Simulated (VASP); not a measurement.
# LiF (rocksalt type) (Fm-3m) in VASP: relaxation of cell and atoms with PBE

Aim: the relaxation of cell and atoms of LiF (rocksalt type) with PBE.

All numbers are computed with VASP 6.6.1; they aren't measurements. Logs are shortened: lines on timing, memory, paths and dates and some standing lists are left out, and cuts for length are marked.

**1. The cell of the first run**

The structure is cubic, space group Fm-3m (No. 225). Conventional cell: a = 4.465 Å, b = 4.465 Å, c = 4.465 Å, α = 90.00°, β = 90.00°, γ = 90.00°. Li (site symmetry m-3m) has 6 F at 2.23 Å within 3.0 Å. Within 3.0 Å of F (site symmetry m-3m) lie 6 Li at 2.23 Å.

**2. Relaxation of cell and atoms, PBE**

INCAR

```
SYSTEM = LiF
PREC = Accurate
ENCUT = 600
EDIFF = 1E-7
ISMEAR = -1
SIGMA = 0.03
LREAL = .FALSE.
LASPH = .TRUE.
NELM = 60
ALGO = Normal
ISIF = 3
LWAVE = .FALSE.
LCHARG = .FALSE.
GGA = PE
IBRION = 2
NSW = 100
EDIFFG = -0.005
```

KPOINTS

```
Automatic mesh
0
G
  14 14 14
  0 0 0
```

POSCAR

```
LiF
1.0
    0.0000000000      2.2322827293      2.2322827293
    2.2322827293      0.0000000000      2.2322827293
    2.2322827293      2.2322827293      0.0000000000
Li F
1 1
Direct
    0.0000000000      0.0000000000      0.0000000000
    0.5000000000      0.5000000000      0.5000000000
```

Potentials or basis: VASP PAW PBE potentials, release 64 (Li_sv, F).

Launch:

```console
$ cat potpaw_PBE.64/Li_sv/POTCAR potpaw_PBE.64/F/POTCAR > POTCAR
$ mpirun -np 1 vasp_std > vasp.out
```

OUTCAR:

```text
SYSTEM = LiF
   PREC = Accurate
   ENCUT = 600
   EDIFF = 1E-7
   ISMEAR = -1
   LREAL = .FALSE.
   LASPH = .TRUE.
   NELM = 60
   ISIF = 3
   GGA = PE
   IBRION = 2
   NSW = 100
   EDIFFG = -0.005

 ion  position               nearest neighbor table
   1  0.000  0.000  0.000-   2 2.23   2 2.23   2 2.23   2 2.23   2 2.23   2 2.23
   2  0.500  0.500  0.500-   1 2.23   1 2.23   1 2.23   1 2.23   1 2.23   1 2.23

  LATTYP: Found a face centered cubic cell.
 ALAT       =     4.4645654586

  Lattice vectors:

 A1 = (   0.0000000000,   2.2322827293,   2.2322827293)
 A2 = (   2.2322827293,   0.0000000000,   2.2322827293)
 A3 = (   2.2322827293,   2.2322827293,   0.0000000000)

Analysis of symmetry for initial positions (statically):
=====================================================================
 Subroutine PRICEL returns:
 Original cell was already a primitive cell.

 Routine SETGRP: Setting up the symmetry group for a
 face centered cubic supercell.

 Subroutine GETGRP returns: Found 48 space group operations
 (whereof 48 operations were pure point group operations)
 out of a pool of 48 trial point group operations.

The static configuration has the point symmetry O_h .

Analysis of symmetry for dynamics (positions and initial velocities):
=====================================================================
 Subroutine PRICEL returns:
 Original cell was already a primitive cell.

 Routine SETGRP: Setting up the symmetry group for a
 face centered cubic supercell.

 Subroutine GETGRP returns: Found 48 space group operations
 (whereof 48 operations were pure point group operations)
 out of a pool of 48 trial point group operations.

The dynamic configuration has the point symmetry O_h .

 Subroutine INISYM returns: Found 48 space group operations
 (whereof 48 operations are pure point group operations),
 and found     1 'primitive' translations

----------------------------------------------------------------------------------------

                                     Primitive cell

  volume of cell :      22.2473

  direct lattice vectors                    reciprocal lattice vectors
     0.000000000  2.232282729  2.232282729    -0.223985964  0.223985964  0.223985964
     2.232282729  0.000000000  2.232282729     0.223985964 -0.223985964  0.223985964
     2.232282729  2.232282729  0.000000000     0.223985964  0.223985964 -0.223985964

  length of vectors
     3.156924511  3.156924511  3.156924511     0.387955071  0.387955071  0.387955071

  position of ions in fractional coordinates (direct lattice)
     0.000000000  0.000000000  0.000000000
     0.500000000  0.500000000  0.500000000

[... 66 lines left out ...]
 SYSTEM =  LiF
   PREC   = accura    normal or accurate (medium, high low for compatibility)
   ISTART =      0    job   : 0-new  1-cont  2-samecut
   ICHARG =      2    charge: 1-file 2-atom 10-const
   ISPIN  =      1    spin polarized calculation?
   LNONCOLLINEAR =      F non collinear calculations
   LSORBIT =      F    spin-orbit coupling
   LASPH  =      T    aspherical Exc in radial PAW
   ENCUT  =  600.0 eV  44.10 Ry    6.64 a.u.   6.31  6.31  6.31*2*pi/ulx,y,z
   NELM   =     60;   NELMIN=  2; NELMDL= -5     # of ELM steps
   EDIFF  = 0.1E-06   stopping-criterion for ELM
   LREAL  =      F    real-space projection
   EDIFFG = -.5E-02   stopping-criterion for IOM
   NSW    =    100    number of steps for IOM
   IBRION =      2    ionic relax: 0-MD 1-quasi-New 2-CG
   NFREE  =      1    steps in history (QN), initial steepest desc. (CG)
   ISIF   =      3    stress and relaxation
   ISYM   =      2    0-nonsym 1-usesym 2-fastsym
   POTIM  = 0.5000    time-step for ionic-motion
   TEBEG  =    0.0;   TEEND  =   0.0 temperature during run
   PSTRESS=    0.0 pullay stress
   NELECT =      10.0000    total number of electrons
   NUPDOWN=      -1.0000    fix difference up-down
   EMIN   =  10.00;   EMAX   =-10.00  energy-range for DOS
   EFERMI =   0.00;   METHOD = LEGACY
   ISMEAR =    -1;   SIGMA  =   0.03  broadening in eV -4-tet -1-fermi 0-gaus
   EFERMI_NEDOS =   21; number of points for ismear=-14 and -15
   IALGO  =     38    algorithm
   IMIX   =      4    mixing-type and parameters
     AMIX     =   0.40;   BMIX     =  1.00
     AMIX_MAG =   1.60;   BMIX_MAG =  1.00
  volume/ion in A,a.u.               =      11.12        75.07
  Fermi-wavevector in a.u.,A,eV,Ry     =   1.254052  2.369815 21.397162  1.572647
  Thomas-Fermi vector in A             =   2.387876
   LORBIT       =      0    0 simple, 1 ext, 2 COOP (PROOUT), +10 PAW based schemes
   GGA     = PE    functional components
   LHFCALC =     F    Hartree Fock is set to
   AEXX    =    0.0000 exact exchange contribution
   IVDW    =     0    specifies the selected vdW correction
   LEPSILON=     F    determine dielectric tensor
   LRPA    =     F    only Hartree local field effects (RPA)
 conjugate gradient relaxation of ions
 non-spin polarized calculation
  energy-cutoff  :      600.00
  volume of cell :       22.25
 maximum number of plane-waves:       757
 NGX is ok and might be reduce to    28

--------------------------------------- Ionic step        1  -------------------------------------------

 number of electron       9.9999999 magnetization

 number of electron      10.0000000 magnetization

 Free energy of the ion-electron system (eV)
  ---------------------------------------------------
  ext. energy  EPLUGINS =         0.00000000
  ---------------------------------------------------
  free energy    TOTEN  =        -9.41565468 eV

  energy without entropy =       -9.41565468  energy(sigma->0) =       -9.41565468

 E-fermi :  -1.7833     XC(G=0):  -8.5718

 val. band max:       -2.5317628042   @ k =  -0.0714   0.0714   0.0000
 cond. band min:       4.2859055111   @ k =   0.0000   0.0000   0.0000
 fundamental gap:      6.8176683153
 Fermi energy:        -1.7832771043

 k-point     1 :       0.0000    0.0000    0.0000
  band No.  band energies     occupation
      1     -44.3602      2.00000
      2     -21.8154      2.00000
      3      -2.5320      2.00000
      4      -2.5320      2.00000
      5      -2.5320      2.00000
      6       4.2859      0.00000
      7      17.5943      0.00000
      8      17.5943      0.00000
      9      17.5943      0.00000
[... 419 lines left out ...]
--------------------------------------- Ionic step        5  -------------------------------------------

 number of electron      10.0000000 magnetization

 Free energy of the ion-electron system (eV)
  ---------------------------------------------------
  ext. energy  EPLUGINS =         0.00000000
  ---------------------------------------------------
  free energy    TOTEN  =        -9.66635873 eV

  energy without entropy =       -9.66635873  energy(sigma->0) =       -9.66635873

 E-fermi :  -0.4963     XC(G=0):  -9.8914

 val. band max:       -1.1425230963   @ k =  -0.0714   0.0714   0.0000
 cond. band min:       7.7680015680   @ k =   0.0000   0.0000   0.0000
 fundamental gap:      8.9105246643
 Fermi energy:        -0.4963371169

 k-point     1 :       0.0000    0.0000    0.0000
  band No.  band energies     occupation
      1     -42.0933      2.00000
      2     -21.0631      2.00000
      3      -1.1431      2.00000
      4      -1.1431      2.00000
      5      -1.1431      2.00000
      6       7.7680      0.00000
      7      22.5757      0.00000
      8      22.5757      0.00000
      9      22.5757      0.00000
[... 305 lines left out ...]
  FREE ENERGIE OF THE ION-ELECTRON SYSTEM (eV)
  ---------------------------------------------------
  free  energy   TOTEN  =        -9.6663587327 eV

  energy  without entropy=       -9.6663587327  energy(sigma->0) =       -9.66635873

 reached required accuracy - stopping structural energy minimisation
```

CONTCAR:

```text
LiF
   1.00000000000000
    -0.0000000000000000    2.0269345543942943    2.0269345543942943
     2.0269345543942943    0.0000000000000000    2.0269345543942943
     2.0269345543942943    2.0269345543942943   -0.0000000000000000
  Li              F
     1     1
Direct
     0.0000000000000000    0.0000000000000000    0.0000000000000000
     0.5000000000000000    0.5000000000000000    0.5000000000000000

  0.00000000E+00  0.00000000E+00  0.00000000E+00
  0.00000000E+00  0.00000000E+00  0.00000000E+00
```

Wall time 95 s (1 thread of Intel Xeon Platinum 8259CL at 2.50GHz (Skylake/Cascade Lake), shared host); peak memory 0.16 GiB.

What came out:

* Free energy: -9.6664 eV
* Relaxed volume: 8.33 Å³/atom
* Relaxed cell: a = 2.867 Å, b = 2.867 Å, c = 2.867 Å, α = 60.00°, β = 60.00°, γ = 60.00°
* Space group after relaxing (to 0.1 Å): Fm-3m (No. 225)
* Energy gained by relaxing: 125.4 meV/atom
* Ionic steps: 5
* Pressure after relaxing: -0.1 GPa
* Band gap on the k mesh: 8.91 eV

Step by step:
```tsv
step	energy change (eV)	largest force (eV/Å)	pressure (GPa)	volume (Å³)
1	0.0000	0.0000	-11.04	22.25
2	-0.1486	0.0000	-8.65	19.87
3	-0.2441	0.0000	-2.81	17.37
4	-0.2502	0.0000	0.91	16.44
5	-0.2507	0.0000	-0.08	16.66
```

Final structure:
```
Li F
1.0
     0.00000    2.02693    2.02693
     2.02693    0.00000    2.02693
     2.02693    2.02693    0.00000
Li F
1 1
Direct
  0.00000 0.00000 0.00000
  0.50000 0.50000 0.50000
```

Caveat: the cutoff is under 1.25 times the usual one of these potentials, so pressure, stress and relaxed cells hold a basis-set (Pulay) error; the volume moved by over 15 % at a fixed basis, so the end points are rough. A k mesh can miss the band edges.
